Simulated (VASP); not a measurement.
**AcS2: single point with PBE**

Crystal: AcS2.

```
Ac S
1.0
     0.00000    3.59267    3.59267
     3.59267    0.00000    3.59267
     3.59267    3.59267    0.00000
Ac S
1 2
Direct
  0.00000 0.00000 0.00000
  0.25000 0.25000 0.25000
  0.75000 0.75000 0.75000
```

- Program: VASP 6.6.1
- Task: single point
- Functional: PBE
- Potentials or basis: VASP PAW PBE potentials, release 64 (Ac, S)
- Cutoff: 500 eV
- k mesh: 8 × 8 × 8
- Occupations: gaussian, width 0.05 eV
- Spin: no spin polarisation

```
Pressure               : -2.8 GPa
Band gap on the k mesh : zero (an odd number of electrons rules out a gap without spin polarisation)
```

Levels at points of the mesh, in eV from the Fermi level:
```
           k point  band 9  band 10  band 11  band 12  band 13  band 14  band 15  band 16
(0.00, 0.00, 0.00)   -2.49     0.06     0.06     0.06     3.73     3.73     4.54     7.05
(0.50, 0.00, 0.00)   -1.41    -1.04    -0.64    -0.64     4.45     4.45     5.28     5.79
(0.50, 0.50, 0.00)   -1.46    -0.27    -0.27     0.30     3.48     5.36     5.41     5.58
```

Run time: 2.3 min on 1 thread of Intel Xeon 8259CL, on a shared host, peak memory 0.24 GiB.

Caveat: spin-orbit coupling is left out, which moves the levels of the heavy elements; an odd number of electrons without spin polarisation forces a metal; a magnetic or distorted state may lie lower.
